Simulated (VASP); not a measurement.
Runs of VASP 6.6.1 on Ge. The structure is that of space group I4_1/amd (No. 141), or close to it. The cells are those of the table. 

| task | cell | k mesh | cutoff (eV) | smearing | gap on the mesh (eV) | pressure (GPa) |
| --- | --- | --- | --- | --- | --- | --- |
| single point | a = 3.976 Å, angles 97.5, 97.5, 137.5°, 2 atoms | 16 × 16 × 16 | 520 | gaussian 0.1 eV | none | -4.0 |
| single point | a = 4.019 Å, angles 97.6, 97.6, 137.2°, 2 atoms | 16 × 16 × 16 | 520 | gaussian 0.1 eV | none | -6.0 |
| single point | a = 3.903 Å, angles 97.5, 97.5, 137.7°, 2 atoms | 26 × 26 × 26 | 550 | gaussian 0.15 eV | none | (a) |
| relaxation of shape and atoms at fixed volume | relaxed from a = 3.824 Å, angles 97.5, 97.5, 137.7°, 2 atoms | 16 × 16 × 16 | 600 | gaussian 0.1 eV | none | 5.4 |

Alike in all rows: level r2SCAN; potentials or basis VASP PAW PBE potentials, release 64 (Ge_d); no spin polarisation.

Task: Fill in the values left out.

Result: (a) -0.2.

Caveats: the PAW data sets were made with another functional, which shifts forces and pressure a little; the cell stands under tension (at least some runs).

A k mesh can miss the band edges, and the runs leave out spin-orbit coupling on Ge.

A gap of «none» marks levels without a gap at the run's occupations.

Wall times with 2 atoms in the input: r2SCAN single point (3 runs), 10 to 14 min each on 1 to 4 MPI ranks; r2SCAN cell relaxation, 14 min on 4 MPI ranks. They ran on AMD EPYC 9R45 (Zen 5) or virtual AMD Turin. Launch command of the longest: `mpirun -np 4 vasp_std > vasp.out`. Each time covers all that its run computed. The hosts were shared, so the times are rough.
